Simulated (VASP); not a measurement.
Input of a VASP 6.6.1 run:

Contents of INCAR:

```
SYSTEM = Ti8HC8
PREC     = Accurate       ! precision mode
ENCUT    = 520            ! plane-wave cutoff, eV
EDIFF    = 1E-6           ! SCF threshold, eV
ISMEAR   = -1             ! smearing method
SIGMA    = 0.05           ! smearing width, eV
LREAL    = .FALSE.        ! projectors in reciprocal space
LASPH    = .TRUE.         ! aspherical terms in the spheres
NELM     = 120            ! most SCF steps
ALGO     = Normal         ! electronic algorithm
ISIF     = 2              ! what is computed and relaxed
LWAVE    = .FALSE.        ! write WAVECAR
LCHARG   = .TRUE.         ! write CHGCAR
GGA      = PE             ! functional
LELF     = .TRUE.         ! ELF
LVHAR    = .TRUE.       
NBANDS   = 78             ! bands
GGA_COMPAT= .FALSE.
```

Contents of KPOINTS:

```
regular mesh
0
G
  3 3 3
  0 0 0
```

POSCAR

```
Ti8HC8
1.0
    0.0000000000      4.3280000000      4.3280000000
    4.3280000000      0.0000000000      4.3280000000
    4.3280000000      4.3280000000      0.0000000000
Ti C H
8 8 1
Direct
    0.0024108133     -0.0062400647      0.0014311460
    0.0014973429     -0.0006976664      0.4991655499
    0.0022415665      0.5014770102      0.0013263632
    0.0023960259      0.5015704713      0.4936494917
    0.4999170518     -0.0007754159      0.0009533272
    0.5000414741     -0.0007022874      0.4991602357
    0.4946969732      0.5015666590      0.0014146257
    0.4999314926      0.5010449399      0.4991031654
    0.2501943161      0.2502913586      0.2492285120
    0.2537674445      0.2484881007      0.7483755776
    0.2501765250      0.7493860906      0.2492661738
    0.2502064464      0.7493605591      0.7501341266
    0.7492661738      0.2485221811      0.2528696858
    0.7493622921      0.2485591497      0.7484457024
    0.7511678604      0.7493575555      0.2492367144
    0.7492541590      0.7530191774      0.7483953327
    0.8754361137      0.3741715573     -0.1260063540
```

Potentials or basis: VASP PAW PBE potentials, release 64 (Ti_sv, C, H).

Run with:

```console
$ cat potpaw_PBE.64/Ti_sv/POTCAR potpaw_PBE.64/C/POTCAR potpaw_PBE.64/H/POTCAR > POTCAR
$ mpirun -np 1 vasp_std > vasp.out
```

(1) What does it give for the largest force?

(2) Predict the band gap on the k mesh.

Results:

(1) 0.032 eV/Å.

(2) zero (an odd number of electrons rules out a gap without spin polarisation).

Caveat: the k points lie up to 0.42 Å⁻¹ apart, too coarse for converged energies and pressures of a metal; an odd number of electrons without spin polarisation forces a metal; a magnetic or distorted state may lie lower.

Time and hardware: the PBE single point behind this (17 atoms in its input) took 3.5 min of wall time on one MPI rank of Intel Xeon (Emerald Rapids). The host was shared with other jobs.
